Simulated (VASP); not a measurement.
# GaN (I-4m2) in VASP: single point with PBE

Aim: the single point of GaN with PBE.

Everything below comes from runs of VASP 6.6.1. Logs are shortened: lines on timing, memory, paths and dates and some standing lists are left out, and cuts for length are marked.

## Step 1: The cell of the first run

Symmetry: I-4m2, No. 119, tetragonal system. Conventional cell: a = 3.180 Å, b = 3.180 Å, c = 4.318 Å, α = 90.00°, β = 90.00°, γ = 90.00°. Ga (site symmetry -4m2) has 4 N at 1.92 Å within 2.5 Å. Within 2.5 Å of N (site symmetry -4m2) lie 4 Ga at 1.92 Å.

## Step 2: Single point, PBE (uniaxial z strain -4.0%)

The input, INCAR:

```
SYSTEM = GaN
  PREC = Accurate
  ENCUT = 520
  EDIFF = 1E-6
  ISMEAR = 0
  SIGMA = 0.01
  LREAL = .FALSE.
  LASPH = .TRUE.
  NELM = 80
  ALGO = Normal
  ISIF = 2
  LWAVE = .FALSE.
  LCHARG = .FALSE.
  GGA = PE
  NBANDS = 16
```

The input, KPOINTS:

```
Automatic mesh
0
G
  6 6 6
  0 0 0
```

The input, POSCAR:

```
GaN
1.0
    0.0000000000      2.2489525411      2.1589944395
    2.2489525411      0.0000000000      2.1589944395
    2.2489525411      2.2489525411      0.0000000000
Ga N
1 1
Direct
    0.0000000000      0.0000000000      0.0000000000
    0.2500000000      0.2500000000      0.2500000000
```

Potentials or basis: VASP PAW PBE potentials, release 64 (Ga_d, N).

Command:

```
$ cat potpaw_PBE.64/Ga_d/POTCAR potpaw_PBE.64/N/POTCAR > POTCAR
$ mpirun -np 1 vasp_std > vasp.out
```

OUTCAR:

```text
SYSTEM = GaN
   PREC = Accurate
   ENCUT = 520
   EDIFF = 1E-6
   ISMEAR = 0
   LREAL = .FALSE.
   LASPH = .TRUE.
   NELM = 80
   ISIF = 2
   GGA = PE

 ion  position               nearest neighbor table
   1  0.000  0.000  0.000-   2 1.92   2 1.92   2 1.92   2 1.92
   2  0.250  0.250  0.250-   1 1.92   1 1.92   1 1.92   1 1.92

  LATTYP: Found a body centered tetragonal cell.
 ALAT       =     3.1804991848
 C/A-ratio  =     1.3576450199

  Lattice vectors:

 A1 = (   0.0000000000,  -2.2489525411,  -2.1589944395)
 A2 = (   0.0000000000,   2.2489525411,  -2.1589944395)
 A3 = (   2.2489525411,   0.0000000000,   2.1589944395)

Analysis of symmetry for initial positions (statically):
=====================================================================
 Subroutine PRICEL returns:
 Original cell was already a primitive cell.

 Routine SETGRP: Setting up the symmetry group for a
 body centered tetragonal supercell.

 Subroutine GETGRP returns: Found  8 space group operations
 (whereof  8 operations were pure point group operations)
 out of a pool of 16 trial point group operations.

The static configuration has the point symmetry D_2d.

Analysis of symmetry for dynamics (positions and initial velocities):
=====================================================================
 Subroutine PRICEL returns:
 Original cell was already a primitive cell.

 Routine SETGRP: Setting up the symmetry group for a
 body centered tetragonal supercell.

 Subroutine GETGRP returns: Found  8 space group operations
 (whereof  8 operations were pure point group operations)
 out of a pool of 16 trial point group operations.

The dynamic configuration has the point symmetry D_2d.

 Subroutine INISYM returns: Found  8 space group operations
 (whereof  8 operations are pure point group operations),
 and found     1 'primitive' translations

----------------------------------------------------------------------------------------

                                     Primitive cell

  volume of cell :      21.8395

  direct lattice vectors                    reciprocal lattice vectors
     0.000000000  2.248952541  2.158994439    -0.222325723  0.222325723  0.231589295
     2.248952541  0.000000000  2.158994439     0.222325723 -0.222325723  0.231589295
     2.248952541  2.248952541  0.000000000     0.222325723  0.222325723 -0.231589295

  length of vectors
     3.117538215  3.117538215  3.180499185     0.390501032  0.390501032  0.390501032

  position of ions in fractional coordinates (direct lattice)
     0.000000000  0.000000000  0.000000000
     0.250000000  0.250000000  0.250000000

  ion indices of the primitive-cell ions
   primitive index   ion index
                 1           1
                 2           2

----------------------------------------------------------------------------------------

 KPOINTS: Automatic mesh

Automatic generation of k-mesh.
 Grid dimensions read from file:
 generate k-points for:    6    6    6

 Generating k-lattice:

  Cartesian coordinates                     Fractional coordinates (reciprocal lattice)
    -0.037054287  0.037054287  0.038598216     0.166666667  0.000000000  0.000000000
     0.037054287 -0.037054287  0.038598216     0.000000000  0.166666667  0.000000000
     0.037054287  0.037054287 -0.038598216     0.000000000  0.000000000  0.166666667

  Length of vectors
     0.065083505  0.065083505  0.065083505

  Shift w.r.t. Gamma in fractional coordinates (k-lattice)
     0.000000000  0.000000000  0.000000000

 Subroutine IBZKPT returns following result:
 ===========================================

 Found     30 irreducible k-points:

 Following reciprocal coordinates:
            Coordinates               Weight
  0.000000  0.000000  0.000000      1.000000
  0.166667 -0.000000  0.000000      8.000000
  0.333333  0.000000  0.000000      8.000000
  0.500000 -0.000000  0.000000      4.000000
  0.166667  0.166667  0.000000      2.000000
  0.333333  0.166667  0.000000      8.000000
[... 16 lines left out ...]
  0.333333  0.000000  0.333333      4.000000
  0.500000  0.000000  0.333333     16.000000
 [... further k-points ...]
   k-points           NKPTS =     30   k-points in BZ     NKDIM =     30   number of bands    NBANDS=     16
   number of dos      NEDOS =    301   number of ions     NIONS =      2
   total plane-waves  NPLWV =  13824
   dimension x,y,z NGX =    24 NGY =   24 NGZ =   24
   dimension x,y,z NGXF=    48 NGYF=   48 NGZF=   48
   ions per type =               1   1
   NGX,Y,Z   is equivalent  to a cutoff of  12.80, 12.80, 12.54 a.u.
   NGXF,Y,Z  is equivalent  to a cutoff of  25.60, 25.60, 25.09 a.u.
 SYSTEM =  GaN
   PREC   = accura    normal or accurate (medium, high low for compatibility)
   ISTART =      0    job   : 0-new  1-cont  2-samecut
   ICHARG =      2    charge: 1-file 2-atom 10-const
   ISPIN  =      1    spin polarized calculation?
   LNONCOLLINEAR =      F non collinear calculations
   LSORBIT =      F    spin-orbit coupling
   LASPH  =      T    aspherical Exc in radial PAW
   ENCUT  =  520.0 eV  38.22 Ry    6.18 a.u.   5.80  5.80  5.91*2*pi/ulx,y,z
   NELM   =     80;   NELMIN=  2; NELMDL= -5     # of ELM steps
   EDIFF  = 0.1E-05   stopping-criterion for ELM
   LREAL  =      F    real-space projection
   EDIFFG = 0.1E-04   stopping-criterion for IOM
   NSW    =      0    number of steps for IOM
   IBRION =     -1    ionic relax: 0-MD 1-quasi-New 2-CG
   NFREE  =      0    steps in history (QN), initial steepest desc. (CG)
   ISIF   =      2    stress and relaxation
   ISYM   =      2    0-nonsym 1-usesym 2-fastsym
   POTIM  = 0.5000    time-step for ionic-motion
   TEBEG  =    0.0;   TEEND  =   0.0 temperature during run
   PSTRESS=    0.0 pullay stress
   NELECT =      18.0000    total number of electrons
   NUPDOWN=      -1.0000    fix difference up-down
   EMIN   =  10.00;   EMAX   =-10.00  energy-range for DOS
   EFERMI =   0.00;   METHOD = LEGACY
   ISMEAR =     0;   SIGMA  =   0.01  broadening in eV -4-tet -1-fermi 0-gaus
   EFERMI_NEDOS =   21; number of points for ismear=-14 and -15
   IALGO  =     38    algorithm
   IMIX   =      4    mixing-type and parameters
     AMIX     =   0.40;   BMIX     =  1.00
     AMIX_MAG =   1.60;   BMIX_MAG =  1.00
  volume/ion in A,a.u.               =      10.92        73.69
  Fermi-wavevector in a.u.,A,eV,Ry     =   1.534917  2.900573 32.054931  2.355971
  Thomas-Fermi vector in A             =   2.641778
   LORBIT       =      0    0 simple, 1 ext, 2 COOP (PROOUT), +10 PAW based schemes
   GGA     = PE    functional components
   LHFCALC =     F    Hartree Fock is set to
   AEXX    =    0.0000 exact exchange contribution
   IVDW    =     0    specifies the selected vdW correction
   LEPSILON=     F    determine dielectric tensor
   LRPA    =     F    only Hartree local field effects (RPA)
 non-spin polarized calculation
 Gauss-broadening in eV      SIGMA  =   0.01
  energy-cutoff  :      520.00
  volume of cell :       21.84
 maximum number of plane-waves:       596
   NGX = 11   NGY = 11   NGZ = 11

 number of electron      18.0000009 magnetization

 Free energy of the ion-electron system (eV)
  ---------------------------------------------------
  ext. energy  EPLUGINS =         0.00000000
  ---------------------------------------------------
  free energy    TOTEN  =       -12.06572563 eV

  energy without entropy =      -12.06572563  energy(sigma->0) =      -12.06572563

 E-fermi :   6.0511     XC(G=0): -11.9209

 val. band max:        5.9283318695   @ k =   0.0000   0.0000   0.0000
 cond. band min:       7.8314528127   @ k =   0.0000   0.0000   0.0000
 fundamental gap:      1.9031209432
 Fermi energy:         6.0510535355

 k-point     1 :       0.0000    0.0000    0.0000
  band No.  band energies     occupation
      1     -10.5349      2.00000
      2      -7.7015      2.00000
      3      -7.7015      2.00000
      4      -7.6562      2.00000
      5      -7.3211      2.00000
      6      -7.3160      2.00000
[... 8 lines left out ...]
     15      24.5682      0.00000
     16      24.5682      0.00000

 k-point     2 :       0.1667   -0.0000    0.0000
  band No.  band energies     occupation
      1     -10.2200      2.00000
      2      -7.6630      2.00000
      3      -7.6371      2.00000
      4      -7.5647      2.00000
      5      -7.3202      2.00000
      6      -7.3195      2.00000
[... 8 lines left out ...]
     15      22.7037      0.00000
     16      23.7794      0.00000

 k-point     3 :       0.3333    0.0000    0.0000
  band No.  band energies     occupation
      1      -9.6660      2.00000
      2      -7.6134      2.00000
      3      -7.5798      2.00000
      4      -7.3062      2.00000
      5      -7.2856      2.00000
      6      -6.9082      2.00000
[... 8 lines left out ...]
     15      23.8856      0.00000
     16      24.0080      0.00000

 k-point     4 :       0.5000   -0.0000    0.0000
  band No.  band energies     occupation
      1      -9.4722      2.00000
      2      -7.6044      2.00000
      3      -7.5692      2.00000
      4      -7.2794      2.00000
      5      -7.2509      2.00000
      6      -6.0695      2.00000
[... 8 lines left out ...]
     15      26.0448      0.00000
     16      26.1067      0.00000

 k-point     5 :       0.1667    0.1667    0.0000
  band No.  band energies     occupation
      1     -10.1020      2.00000
      2      -7.6224      2.00000
      3      -7.6224      2.00000
      4      -7.5720      2.00000
      5      -7.3178      2.00000
      6      -7.2955      2.00000
[... 8 lines left out ...]
     15      26.1557      0.00000
     16      26.8253      0.00000

 k-point     6 :       0.3333    0.1667    0.0000
  band No.  band energies     occupation
      1      -9.6442      2.00000
      2      -7.5749      2.00000
      3      -7.5542      2.00000
      4      -7.4424      2.00000
      5      -7.2648      2.00000
      6      -6.9489      2.00000
[... 8 lines left out ...]
     15      25.8212      0.00000
     16      26.1421      0.00000

 k-point     7 :       0.5000    0.1667    0.0000
  band No.  band energies     occupation
      1      -9.4012      2.00000
      2      -7.5666      2.00000
      3      -7.5370      2.00000
      4      -7.3615      2.00000
      5      -7.2490      2.00000
      6      -5.9641      2.00000
[... 8 lines left out ...]
     15      25.9924      0.00000
     16      26.6844      0.00000

 k-point     8 :      -0.3333    0.1667    0.0000
  band No.  band energies     occupation
      1      -9.4632      2.00000
      2      -7.5654      2.00000
      3      -7.5517      2.00000
      4      -7.3232      2.00000
      5      -7.3039      2.00000
      6      -6.3238      2.00000
[... 8 lines left out ...]
     15      23.2306      0.00000
     16      26.6293      0.00000

 k-point     9 :      -0.1667    0.1667    0.0000
  band No.  band energies     occupation
      1      -9.8405      2.00000
      2      -7.6132      2.00000
      3      -7.5795      2.00000
      4      -7.3677      2.00000
      5      -7.3399      2.00000
      6      -7.2095      2.00000
[... 8 lines left out ...]
     15      22.8195      0.00000
     16      26.7770      0.00000
[... 172 lines left out ...]
 k-point    19 :       0.5000    0.3333    0.1667
  band No.  band energies     occupation
      1      -9.3862      2.00000
      2      -7.5383      2.00000
      3      -7.5191      2.00000
      4      -7.4010      2.00000
      5      -7.2646      2.00000
      6      -6.1627      2.00000
[... 8 lines left out ...]
     15      26.3408      0.00000
     16      28.8239      0.00000

 k-point    20 :      -0.3333    0.3333    0.1667
  band No.  band energies     occupation
      1      -9.3004      2.00000
      2      -7.5517      2.00000
      3      -7.4809      2.00000
      4      -7.3499      2.00000
      5      -7.2871      2.00000
      6      -5.5379      2.00000
[... 8 lines left out ...]
     15      25.0782      0.00000
     16      29.3718      0.00000

 k-point    21 :      -0.1667    0.3333    0.1667
  band No.  band energies     occupation
      1      -9.3999      2.00000
      2      -7.5304      2.00000
      3      -7.5152      2.00000
      4      -7.3817      2.00000
      5      -7.2817      2.00000
      6      -6.2743      2.00000
[... 8 lines left out ...]
     15      25.7841      0.00000
     16      28.9523      0.00000

 k-point    22 :      -0.3333    0.5000    0.1667
  band No.  band energies     occupation
      1      -9.2557      2.00000
      2      -7.5599      2.00000
      3      -7.4539      2.00000
      4      -7.3334      2.00000
      5      -7.2623      2.00000
      6      -5.3171      2.00000
[... 8 lines left out ...]
     15      26.9465      0.00000
     16      29.4064      0.00000

 k-point    23 :       0.3333    0.0000    0.3333
  band No.  band energies     occupation
      1      -9.4567      2.00000
      2      -7.5411      2.00000
      3      -7.4405      2.00000
      4      -7.4201      2.00000
      5      -7.2589      2.00000
      6      -6.7237      2.00000
[... 8 lines left out ...]
     15      28.1553      0.00000
     16      30.0402      0.00000

 k-point    24 :       0.5000    0.0000    0.3333
  band No.  band energies     occupation
      1      -9.3029      2.00000
      2      -7.5561      2.00000
      3      -7.4061      2.00000
      4      -7.3845      2.00000
      5      -7.2556      2.00000
      6      -5.8640      2.00000
[... 8 lines left out ...]
     15      28.6309      0.00000
     16      29.1316      0.00000

 [... further k-points ...]

------------------------ aborting loop because EDIFF is reached ----------------------------------------

  FORCE on cell =-STRESS in cart. coord.  units (eV):
  Direction    XX          YY          ZZ          XY          YZ          ZX
  --------------------------------------------------------------------------------------
  -------------------------------------------------------------------------------------
  Total        1.8385204      1.8385204      2.4147429      0.0000000     -0.0000000      0.0000000
  in kB      134.8766978    134.8766978    177.1492766      0.0000000     -0.0000000      0.0000000
  external PRESSURE =     148.9675574 kB  Pullay stress =       0.0000000 kB

 VOLUME and BASIS-vectors are now :
 -----------------------------------------------------------------------------
  energy-cutoff  :      520.00
  volume of cell :       21.84
      direct lattice vectors                 reciprocal lattice vectors
     0.000000000  2.248952541  2.158994439    -0.222325723  0.222325723  0.231589295
     2.248952541  0.000000000  2.158994439     0.222325723 -0.222325723  0.231589295
     2.248952541  2.248952541  0.000000000     0.222325723  0.222325723 -0.231589295

 POSITION                                       TOTAL-FORCE (eV/Angst)
 -----------------------------------------------------------------------------------
      0.00000      0.00000      0.00000         0.000000      0.000000     -0.000000
      1.12448      1.12448      1.07950        -0.000000     -0.000000      0.000000
 -----------------------------------------------------------------------------------
    total drift:                                0.000001      0.000001     -0.000000

  FREE ENERGIE OF THE ION-ELECTRON SYSTEM (eV)
  ---------------------------------------------------
  free  energy   TOTEN  =       -12.0657256277 eV

  energy  without entropy=      -12.0657256277  energy(sigma->0) =      -12.06572563
```

Run time: 17 s. Hardware: 1 thread of Intel Xeon 8259CL, shared host; peak memory 0.14 GiB.

What came out:

```yaml
Free_energy: -12.0657 eV
Pressure: 14.9 GPa
Band_gap_on_the_k_mesh: 1.90 eV
```

Stress tensor (GPa, compression positive):
```
13.49  0.00  0.00
 0.00 13.49  0.00
 0.00  0.00 17.71
```

Caveat: the cell differs from its parent crystal (uniaxial z strain -4.0%); the cell stands under pressure; the structure was generated, so it needn't be the stable form of GaN.
